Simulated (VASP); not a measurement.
Ta, 1 atom in the cell. The structure is cubic, space group Im-3m (No. 229). Conventional cell: a = 3.280 Å, b = 3.280 Å, c = 3.280 Å, α = 90.00°, β = 90.00°, γ = 90.00°. Ta (site symmetry m-3m) has 14 Ta at 2.84 to 3.28 Å within 3.7 Å. 

- Program: VASP 6.6.1
- Task: single point
- Functional: PBEsol
- Dispersion: D3(BJ)
- Potentials or basis: VASP PAW PBE potentials, release 64 (Ta_pv)
- Cutoff: 500 eV
- k mesh: 8 × 8 × 8
- Occupations: gaussian, width 0.1 eV
- Spin: no spin polarisation
- Dipole correction: no
- Further INCAR settings: ALGO = Normal; EDIFF = 1e-06; NBANDS = 12

Potentials or basis: VASP PAW PBE potentials, release 64 (Ta_pv).

The run is started by

```sh
$ cat potpaw_PBE.64/Ta_pv/POTCAR > POTCAR
$ mpirun -np 1 vasp_std > vasp.out
```

Hardware: 1 thread of Intel Xeon 8481C, with other jobs on the host.

How long does it take, and how much memory?

Wall time 3.7 s on 1 thread of Intel Xeon 8481C, with other jobs on the host, peak memory 0.15 GiB. Counts: scf iterations 11, k points 29.
